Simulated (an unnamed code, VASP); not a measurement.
## La3N2: VASP beside the unnamed code

```
La N
1.0
    -1.84194    2.68867    5.67315
     1.84194   -2.68867    5.67315
     1.84194    2.68867   -5.67315
La N
3 2
Direct
  0.31890 0.31890 0.00000
  0.68110 0.68110 0.00000
  0.00000 0.00000 0.00000
  0.17026 0.67026 0.50000
  0.82974 0.32974 0.50000
```

Change from the starting cell: the structure that the rattled cell fell into.

Alike in both runs: functional PBE; k mesh 12 × 12 × 12; occupations gaussian, width 0.1 eV; no spin polarisation.

The unnamed code relaxed the structure, and its values are those at the end. VASP's run is a single point on that final structure, the one shown.

|  | VASP | unnamed code |
| --- | --- | --- |
| version | VASP 6.6.1 | unnamed code |
| potentials or method | VASP PAW PBE potentials, release 64 (La, N) | scalar-relativistic, plane waves, PAW |
| plane-wave cutoff (eV) | 520 | 420 |
| valence electrons in the cell | 43 | 43 |

VASP gave:

* gap on the k mesh at the Fermi level (eV): none
* pressure (GPa): -0.1
* rms of the force components (eV/Å): 0.004

Q: What did the unnamed code give for the same quantities?

A: gap on the k mesh at the Fermi level (eV): none; pressure (GPa): 0.0; rms of the force components (eV/Å): 0.001.

A gap of «none» marks a metal or a gap that the smearing closes. The functional is the same, so the differences come from potentials, cutoffs and numerics.

Neither program's run includes spin-orbit coupling.

Run times:

- unnamed code: 170 s of wall time on 1 thread of an Intel Xeon 6975P-C (Granite Rapids), started by `dft run input.yaml --threads 1 --pin off --max-ram 2560MiB --backend cpu --events-out ev --progress --plain --runs-dir out`.

Each time is that of a single run on a host shared with other jobs, which can slow it. The unnamed code's time covers its whole relaxation, of 6 steps. The unnamed code was a development build.
